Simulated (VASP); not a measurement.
# GdO (P1) in VASP: single point with PBE

Aim: the single point of GdO with PBE.

Everything below comes from runs of VASP 6.6.1. Logs are shortened: lines on timing, memory, paths and dates and some standing lists are left out, and cuts for length are marked.

## (1) The cell of the first run

The typed cell holds 2 atoms: a = 3.825 Å, b = 3.825 Å, c = 3.825 Å, α = 60.00°, β = 60.00°, γ = 60.00°.

## (2) Single point, PBE, collinear spin, ferromagnetic start

INCAR

```
ALGO     = Normal         # electronic algorithm
EDIFF    = 1E-7           # SCF threshold, eV
ENCUT    = 520            # plane-wave cutoff, eV
GGA      = PE             # functional
ISIF     = 2              # what is computed and relaxed
ISMEAR   = -1             # smearing method
ISPIN    = 2              # spin polarisation
LASPH    = True           # aspherical terms in the spheres
LCHARG   = True           # write CHGCAR
LELF     = True           # ELF
LMAXMIX  = 6              # l up to which the mixer works
LORBIT   = 11             # projections on sites
LREAL    = False          # projectors in reciprocal space
LVHAR    = True         
LWAVE    = False          # write WAVECAR
MAGMOM   = 9.1 0          # initial moments
NBANDS   = 23             # bands
NELM     = 150            # most SCF steps
PREC     = Accurate       # precision mode
SIGMA    = 0.1            # smearing width, eV
```

KPOINTS

```
k-points
0
Gamma
  6 6 6
```

POSCAR

```
GdO
1.0
    0.0000000000      2.7044925208      2.7044925208
    2.7044925208      0.0000000000      2.7044925208
    2.7044925208      2.7044925208      0.0000000000
Gd O
1 1
Direct
    0.9827100000      0.0027500000      0.0057700000
    0.2134500000      0.2530300000      0.2548900000
```

Potentials or basis: VASP PAW PBE potentials, release 64 (Gd, O).

Command:

```console
$ cat potpaw_PBE.64/Gd/POTCAR potpaw_PBE.64/O/POTCAR > POTCAR
$ mpirun -np 1 vasp_std > vasp.out
```

OUTCAR:

```text
EDIFF = 1E-7
   ENCUT = 520
   GGA = PE
   ISIF = 2
   ISMEAR = -1
   ISPIN = 2
   LASPH = True
   LORBIT = 11
   LREAL = False
   NELM = 150
   PREC = Accurate

 ion  position               nearest neighbor table
   1  0.983  0.003  0.006-   2 2.28   2 2.34   2 2.35   2 2.40
   2  0.213  0.253  0.255-   1 2.28   1 2.34   1 2.35   1 2.40

  LATTYP: Found a face centered cubic cell.
 ALAT       =     5.4089850416

  Lattice vectors:

 A1 = (   0.0000000000,   2.7044925208,   2.7044925208)
 A2 = (   2.7044925208,   0.0000000000,   2.7044925208)
 A3 = (   2.7044925208,   2.7044925208,   0.0000000000)

Analysis of symmetry for initial positions (statically):
=====================================================================
 Subroutine PRICEL returns:
 Original cell was already a primitive cell.

 Routine SETGRP: Setting up the symmetry group for a
 face centered cubic supercell.

 Subroutine GETGRP returns: Found  1 space group operations
 (whereof  1 operations were pure point group operations)
 out of a pool of 48 trial point group operations.

The static configuration has the point symmetry C_1 .

Analysis of symmetry for dynamics (positions and initial velocities):
=====================================================================
 Subroutine PRICEL returns:
 Original cell was already a primitive cell.

 Routine SETGRP: Setting up the symmetry group for a
 face centered cubic supercell.

 Subroutine GETGRP returns: Found  1 space group operations
 (whereof  1 operations were pure point group operations)
 out of a pool of 48 trial point group operations.

The dynamic configuration has the point symmetry C_1 .

Analysis of structural, dynamic, and magnetic symmetry:
=====================================================================
 Subroutine PRICEL returns:
 Original cell was already a primitive cell.

 Routine SETGRP: Setting up the symmetry group for a
 face centered cubic supercell.

 Subroutine GETGRP returns: Found  1 space group operations
 (whereof  1 operations were pure point group operations)
 out of a pool of 48 trial point group operations.

The overall configuration has the point symmetry C_1 .

 Subroutine INISYM returns: Found  1 space group operations
 (whereof  1 operations are pure point group operations),
 and found     1 'primitive' translations

----------------------------------------------------------------------------------------

                                     Primitive cell

  volume of cell :      39.5628

  direct lattice vectors                    reciprocal lattice vectors
     0.000000000  2.704492521  2.704492521    -0.184877568  0.184877568  0.184877568
     2.704492521  0.000000000  2.704492521     0.184877568 -0.184877568  0.184877568
     2.704492521  2.704492521  0.000000000     0.184877568  0.184877568 -0.184877568

  length of vectors
     3.824730002  3.824730002  3.824730002     0.320217341  0.320217341  0.320217341

  position of ions in fractional coordinates (direct lattice)
     0.982710000  0.002750000  0.005770000
     0.213450000  0.253030000  0.254890000

  ion indices of the primitive-cell ions
   primitive index   ion index
                 1           1
                 2           2

----------------------------------------------------------------------------------------

 KPOINTS: k-points

Automatic generation of k-mesh.
 Grid dimensions read from file:
 generate k-points for:    6    6    6

 Generating k-lattice:

  Cartesian coordinates                     Fractional coordinates (reciprocal lattice)
    -0.030812928  0.030812928  0.030812928     0.166666667  0.000000000  0.000000000
     0.030812928 -0.030812928  0.030812928     0.000000000  0.166666667  0.000000000
     0.030812928  0.030812928 -0.030812928     0.000000000  0.000000000  0.166666667

  Length of vectors
     0.053369557  0.053369557  0.053369557

  Shift w.r.t. Gamma in fractional coordinates (k-lattice)
     0.000000000  0.000000000  0.000000000

 Subroutine IBZKPT returns following result:
 ===========================================

 Found    112 irreducible k-points:

 Following reciprocal coordinates:
            Coordinates               Weight
  0.000000  0.000000  0.000000      1.000000
  0.166667  0.000000  0.000000      2.000000
  0.000000  0.166667  0.000000      2.000000
  0.000000  0.000000  0.166667      2.000000
  0.166667  0.166667  0.166667      2.000000
  0.333333  0.000000  0.000000      2.000000
[... 16 lines left out ...]
  0.166667 -0.166667 -0.166667      2.000000
  0.333333  0.333333  0.166667      2.000000
 [... further k-points ...]
   k-points           NKPTS =    112   k-points in BZ     NKDIM =    112   number of bands    NBANDS=     23
   number of dos      NEDOS =    301   number of ions     NIONS =      2
   total plane-waves  NPLWV =  21952
   dimension x,y,z NGX =    28 NGY =   28 NGZ =   28
   dimension x,y,z NGXF=    56 NGYF=   56 NGZF=   56
   ions per type =               1   1
   NGX,Y,Z   is equivalent  to a cutoff of  12.17, 12.17, 12.17 a.u.
   NGXF,Y,Z  is equivalent  to a cutoff of  24.34, 24.34, 24.34 a.u.
 SYSTEM =  unknown system
   PREC   = accura    normal or accurate (medium, high low for compatibility)
   ISTART =      0    job   : 0-new  1-cont  2-samecut
   ICHARG =      2    charge: 1-file 2-atom 10-const
   ISPIN  =      2    spin polarized calculation?
   LNONCOLLINEAR =      F non collinear calculations
   LSORBIT =      F    spin-orbit coupling
   LASPH  =      T    aspherical Exc in radial PAW
   ENCUT  =  520.0 eV  38.22 Ry    6.18 a.u.   7.11  7.11  7.11*2*pi/ulx,y,z
   NELM   =    150;   NELMIN=  2; NELMDL= -5     # of ELM steps
   EDIFF  = 0.1E-06   stopping-criterion for ELM
   LREAL  =      F    real-space projection
   EDIFFG = 0.1E-05   stopping-criterion for IOM
   NSW    =      0    number of steps for IOM
   IBRION =     -1    ionic relax: 0-MD 1-quasi-New 2-CG
   NFREE  =      0    steps in history (QN), initial steepest desc. (CG)
   ISIF   =      2    stress and relaxation
   ISYM   =      2    0-nonsym 1-usesym 2-fastsym
   POTIM  = 0.5000    time-step for ionic-motion
   TEBEG  =    0.0;   TEEND  =   0.0 temperature during run
   PSTRESS=    0.0 pullay stress
   NELECT =      24.0000    total number of electrons
   NUPDOWN=      -1.0000    fix difference up-down
   EMIN   =  10.00;   EMAX   =-10.00  energy-range for DOS
   EFERMI =   0.00;   METHOD = LEGACY
   ISMEAR =    -1;   SIGMA  =   0.10  broadening in eV -4-tet -1-fermi 0-gaus
   EFERMI_NEDOS =   21; number of points for ismear=-14 and -15
   IALGO  =     38    algorithm
   IMIX   =      4    mixing-type and parameters
     AMIX     =   0.40;   BMIX     =  1.00
     AMIX_MAG =   1.60;   BMIX_MAG =  1.00
  volume/ion in A,a.u.               =      19.78       133.49
  Fermi-wavevector in a.u.,A,eV,Ry     =   1.385850  2.618876 26.131069  1.920579
  Thomas-Fermi vector in A             =   2.510221
   LORBIT       =     11    0 simple, 1 ext, 2 COOP (PROOUT), +10 PAW based schemes
   GGA     = PE    functional components
   LHFCALC =     F    Hartree Fock is set to
   AEXX    =    0.0000 exact exchange contribution
   IVDW    =     0    specifies the selected vdW correction
   LEPSILON=     F    determine dielectric tensor
   LRPA    =     F    only Hartree local field effects (RPA)
 spin polarized calculation
  energy-cutoff  :      520.00
  volume of cell :       39.56
 maximum number of plane-waves:      1090
   NGX = 15   NGY = 15   NGZ = 15

 number of electron      23.9999999 magnetization       7.5223244

 Free energy of the ion-electron system (eV)
  ---------------------------------------------------
  ext. energy  EPLUGINS =         0.00000000
  ---------------------------------------------------
  free energy    TOTEN  =       -22.07334457 eV

  energy without entropy =      -21.99848122  energy(sigma->0) =      -22.03591289

 E-fermi :   4.0632     XC(G=0): -10.0540

 val. band max:        4.0437902366   @ k =   0.3333   0.3333   0.1667
 cond. band min:       4.0643059535   @ k =   0.3333   0.3333   0.3333
 fundamental gap:      0.0205157169
 Fermi energy:         4.0632365386

 spin component 1

 k-point     1 :       0.0000    0.0000    0.0000
  band No.  band energies     occupation
      1     -41.4028      1.00000
      2     -18.6940      1.00000
      3     -18.6832      1.00000
      4     -18.6828      1.00000
      5     -15.3696      1.00000
      6      -1.8658      1.00000
[... 15 lines left out ...]
     22      15.2121      0.00000
     23      15.3560      0.00000
[... 575 lines left out ...]
      1     -41.3745      1.00000
      2     -19.3669      1.00000
      3     -18.7897      1.00000
      4     -18.7762      1.00000
      5     -14.6814      1.00000
      6      -2.0988      1.00000
[... 15 lines left out ...]
     22      12.3392      0.00000
     23      15.3368      0.00000

 [... further k-points ...]

 spin component 2

 k-point     1 :       0.0000    0.0000    0.0000
  band No.  band energies     occupation
      1     -38.2480      1.00000
      2     -16.4078      1.00000
      3     -16.3788      1.00000
      4     -16.3729      1.00000
      5     -15.3094      1.00000
      6      -1.4996      1.00000
[... 15 lines left out ...]
     22      16.2154      0.00000
     23      16.4163      0.00000
[... 575 lines left out ...]
      1     -38.2099      1.00000
      2     -17.6324      1.00000
      3     -16.5183      1.00000
      4     -16.4920      1.00000
      5     -14.1023      1.00000
      6      -1.6875      1.00000
[... 15 lines left out ...]
     22      13.4794      0.00000
     23      16.4254      0.00000

 [... further k-points ...]

------------------------ aborting loop because EDIFF is reached ----------------------------------------

  FORCE on cell =-STRESS in cart. coord.  units (eV):
  Direction    XX          YY          ZZ          XY          YZ          ZX
  --------------------------------------------------------------------------------------
  -------------------------------------------------------------------------------------
  Total       -0.1606182     -0.1455976     -0.1470661      0.1266966      0.0588049      0.1339291
  in kB       -6.5045612     -5.8962695     -5.9557428      5.1308354      2.3814259      5.4237325
  external PRESSURE =      -6.1188579 kB  Pullay stress =       0.0000000 kB

 VOLUME and BASIS-vectors are now :
 -----------------------------------------------------------------------------
  energy-cutoff  :      520.00
  volume of cell :       39.56
      direct lattice vectors                 reciprocal lattice vectors
     0.000000000  2.704492521  2.704492521    -0.184877568  0.184877568  0.184877568
     2.704492521  0.000000000  2.704492521     0.184877568 -0.184877568  0.184877568
     2.704492521  2.704492521  0.000000000     0.184877568  0.184877568 -0.184877568

 POSITION                                       TOTAL-FORCE (eV/Angst)
 -----------------------------------------------------------------------------------
      0.02304      2.67334      2.66517        -0.047739     -0.114725     -0.108992
      1.37367      1.26662      1.26159         0.047739      0.114725      0.108992
 -----------------------------------------------------------------------------------
    total drift:                                0.000599      0.000056     -0.000078

  FREE ENERGIE OF THE ION-ELECTRON SYSTEM (eV)
  ---------------------------------------------------
  free  energy   TOTEN  =       -22.0733445675 eV

  energy  without entropy=      -21.9984812203  energy(sigma->0) =      -22.03591289

 total charge

# of ion       s       p       d       f       tot
--------------------------------------------------
    1        2.032   5.633   0.470   7.087  15.222
    2        1.568   3.427   0.000   0.000   4.995
--------------------------------------------------
tot          3.600   9.059   0.470   7.087  20.217

 magnetization (x)

# of ion       s       p       d       f       tot
--------------------------------------------------
    1        0.001  -0.056   0.171   6.728   6.843
    2        0.002  -0.017   0.000   0.000  -0.015
--------------------------------------------------
tot          0.003  -0.073   0.171   6.728   6.829
```

Wall time 8.2 min (1 thread of Intel Xeon 8259CL, shared host); peak memory 0.31 GiB.

Results:

| Quantity | Value |
| --- | --- |
| Free energy | -22.0733 eV |
| Pressure | -0.6 GPa |
| Largest force | 0.165 eV/Å |
| Net moment | 7.52 μB per cell |
| Site moments | Gd +6.84; O -0.01 μB |
| Valence electrons inside the program's atomic spheres | Gd 15.22; O 5.00 |

Forces on the atoms (eV/Å):
```
Gd  -0.048 -0.115 -0.109
O    0.048  0.115  0.109
```

Caveat: spin-orbit coupling is left out, which moves the levels of the heavy elements; a cell with one magnetic atom can't hold antiferromagnetic order, which such compounds often take; semilocal functionals describe open f shells poorly, which spoils levels, moments and volumes. With open d or f shells a metallic result of PBE can be an artefact of self-interaction; +U or a hybrid may open a gap.
